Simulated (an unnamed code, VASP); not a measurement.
# BaO: VASP beside the unnamed code

File POSCAR:

```
BaO
1.0
    0.0000000000      2.7719946919      2.7719946919
    2.7719946919      0.0000000000      2.7719946919
    2.7719946919      2.7719946919      0.0000000000
Ba O
1 1
Direct
    0.4963924895      0.5036075105      0.5036075105
    0.0000000000      0.0000000000      0.0000000000
```

The input INCAR.step1:

```
SYSTEM = BaO
PREC     = Accurate       ! precision mode
ENCUT    = 1480           ! plane-wave cutoff, eV
ISMEAR   = 0              ! smearing method
SIGMA    = 0.05           ! smearing width, eV
LREAL    = .FALSE.        ! projectors in reciprocal space
LASPH    = .TRUE.         ! aspherical terms in the spheres
NELM     = 120            ! most SCF steps
NBANDS   = 15             ! bands
GGA      = PE             ! functional
ALGO     = Normal         ! electronic algorithm
EDIFF    = 1E-5           ! SCF threshold, eV
LWAVE    = .TRUE.         ! write WAVECAR
LCHARG   = .FALSE.        ! write CHGCAR
GGA_COMPAT= .FALSE.
```

Contents of INCAR.step2:

```
SYSTEM = BaO
PREC     = Accurate       ! precision mode
ENCUT    = 1480           ! plane-wave cutoff, eV
EDIFF    = 1E-6           ! SCF threshold, eV
ISMEAR   = 0              ! smearing method
SIGMA    = 0.05           ! smearing width, eV
LREAL    = .FALSE.        ! projectors in reciprocal space
LASPH    = .TRUE.         ! aspherical terms in the spheres
NELM     = 120            ! most SCF steps
ALGO     = Normal         ! electronic algorithm
ISIF     = 2              ! what is computed and relaxed
LWAVE    = .FALSE.        ! write WAVECAR
LCHARG   = .FALSE.        ! write CHGCAR
METAGGA  = R2SCAN         ! meta-GGA
LMIXTAU  = .TRUE.       
NBANDS   = 15             ! bands
ISTART   = 1            
GGA_COMPAT= .FALSE.
```

KPOINTS

```
Automatic mesh
0
G
  8 8 8
  0 0 0
```

Input for the unnamed code:

```yaml
crystal:
  lattice:
    - [0.0, 2.7719946612, 2.7719946612]
    - [2.7719946612, 0.0, 2.7719946612]
    - [2.7719946612, 2.7719946612, 0.0]
  atoms:
    - { symbol: Ba, position: [0.4963924894, 0.5036075106, 0.5036075106] }
    - { symbol: O, position: [0.0, 0.0, 0.0] }
basis:
  ecutwfc: 500
  ecutrho_ratio: 4
kpoints:
  mp_grid: { grid: [8, 8, 8] }
hamiltonian:
  xc: r2scan
scf:
  occupations: { method: gaussian, width: 0.05 }
output:
  forces: true
  stress: true
  eigenvalues: true
  write_density: true
  write_potential: true
  elf: true
  volumetric_format: npy
```

Alike in both runs: task single point; functional r2SCAN; k mesh 8 × 8 × 8; occupations gaussian, width 0.05 eV; no spin polarisation.

```csv
,VASP,unnamed code
version,VASP 6.6.1,unnamed code
potentials or method,"VASP PAW PBE potentials, release 64 (Ba_sv, O_h)","scalar-relativistic, plane waves, PAW"
plane-wave cutoff (eV),1480,500
valence electrons in the cell,16,16
```

The unnamed code gave:

| Item | Value |
| --- | --- |
| gap on the k mesh at the Fermi level (eV) | 2.38 |
| least direct gap on the mesh (eV) | 2.38 |
| pressure (GPa) | 0.0 |
| rms of the force components (eV/Å) | 0.007 |

Estimate VASP's values.

gap on the k mesh at the Fermi level (eV): 2.32; least direct gap on the mesh (eV): 2.32; pressure (GPa): 1.6; rms of the force components (eV/Å): 0.011.

VASP's potentials were made for PBE, not for r2SCAN. Atom by atom the forces differ by 0.004 eV/Å (rms over components).

Neither program's run includes spin-orbit coupling.

Cost of the runs:

- unnamed code: 1.5 s of wall time on 2 threads of an AMD EPYC 9R45 (Zen 5), started by `dft run input.yaml --threads 2 --pin off --max-ram 2662MiB --backend cpu --events-out ev --progress --plain --runs-dir out`.

Each run was timed once on a shared host, so it is rough. A run may also have computed things that aren't shown. The unnamed code was a development build. These times show the scale of the cost.
